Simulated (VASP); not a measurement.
Write the native input for VASP 6.6.1 that does the following.

| Quantity | Value |
| --- | --- |
| Task | relaxation of shape and atoms at fixed volume |
| Functional | PBE |
| Potentials or basis | VASP PAW PBE potentials, release 64 (Sb) |
| Cutoff | 500 eV |
| k mesh | 13 × 13 × 7 |
| Occupations | fermi-dirac, width 0.05 eV |
| Spin | no spin polarisation |
| Dipole correction | no |
| Further INCAR settings | ALGO = Normal; EDIFF = 1e-07; IBRION = 2; EDIFFG = -0.005; NSW = 50; ISIF = 4 |

The structure of Sb lies in POSCAR:

```
Sb
1.0
    3.2621353334      0.0000000000      0.0000000000
   -1.6310676667      2.8250920693      0.0000000000
    0.0000000000      0.0000000000      5.0005746065
Sb
2
Direct
    0.3333333333      0.6666666667      0.2500000000
    0.6666666667      0.3333333333      0.7500000000
```

This isn't the form of Sb at room conditions, which is rhombohedral.

One way to write it, as run:

INCAR

```
SYSTEM = Sb
ALGO = Normal
EDIFF = 1E-7
EDIFFG = -0.005
ENCUT = 500
GGA = PE
GGA_COMPAT = .FALSE.
IBRION = 2
ISIF = 4
ISMEAR = -1
LASPH = .TRUE.
LCHARG = .FALSE.
LREAL = .FALSE.
LWAVE = .FALSE.
NELM = 120
NELMIN = 4
NSW = 50
PREC = Accurate
SIGMA = 0.05
```

KPOINTS

```
k-points
0
G
  13 13 7
  0 0 0
```

Potentials or basis: VASP PAW PBE potentials, release 64 (Sb).

The run is started by

```sh
$ cat potpaw_PBE.64/Sb/POTCAR > POTCAR
$ mpirun -np 1 vasp_std > vasp.out
```

Results of the run:

```json
{"Energy gained by relaxing": "0.3 meV/atom", "Ionic steps": "3", "Pressure after relaxing": "15.1 GPa", "Band gap on the k mesh": "zero (bands 5 and 6 overlap by 7.67 eV)"}
```

Caveat: spin-orbit coupling is left out, which moves the levels of the heavy elements.

Wall time 33 s on 1 thread of Intel Xeon 8481C, on a shared host, peak memory 0.17 GiB.
